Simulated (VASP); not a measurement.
AsIr: single point with PBEsol

AsIr:

```
CELL_PARAMETERS angstrom
2.86219 0.00000 0.00000
0.00000 2.86219 0.00000
0.00000 0.00000 7.72773
ATOMIC_POSITIONS crystal
Ir 0.00000 0.50000 0.00000
Ir 0.50000 0.00000 0.50000
As 0.00000 0.00000 0.25000
As 0.00000 0.00000 0.75000
```

```
Program             : VASP 6.6.1
Task                : single point
Functional          : PBEsol
Potentials or basis : VASP PAW PBE potentials, release 64 (Ir_sv_GW, As_d)
Cutoff              : 560 eV
k mesh              : 8 × 8 × 8
Occupations         : gaussian, width 0.05 eV
Spin                : no spin polarisation
```

| Quantity | Value |
| --- | --- |
| Pressure | 7.0 GPa |
| Band gap on the k mesh | zero (bands 32 and 33 overlap by 1.49 eV) |

Stress tensor (GPa, compression positive):
```
7.08 0.00 0.00
0.00 7.08 0.00
0.00 0.00 6.97
```

Levels at points of the mesh, in eV from the Fermi level:
```tsv
k point	band 29	band 30	band 31	band 32	band 33	band 34	band 35	band 36
(0.00, 0.00, 0.00)	-1.70	-1.70	-0.16	-0.14	2.16	2.16	3.19	5.87
(0.50, 0.00, 0.00)	-2.10	-1.75	-1.63	-1.20	1.66	1.72	3.79	4.61
(0.50, 0.50, 0.00)	-3.15	-2.35	0.84	0.86	0.86	0.94	1.85	1.85
(0.00, 0.00, 0.50)	-2.03	-2.03	-0.15	-0.15	3.52	3.52	4.17	4.17
(0.50, 0.00, 0.50)	-2.02	-1.76	-1.19	0.83	1.02	1.04	3.48	4.05
(0.50, 0.50, 0.50)	-2.41	-2.41	0.64	0.64	1.13	1.13	2.47	2.47
```

Wall time 4.9 min on 1 thread of AMD EPYC 7R13 Processor (Zen 3) (shared host), peak memory 0.28 GiB.

Caveat: the cell stands under pressure; the PAW data sets were made with another functional, which shifts forces and pressure a little; spin-orbit coupling is left out, which moves the levels of the heavy elements.
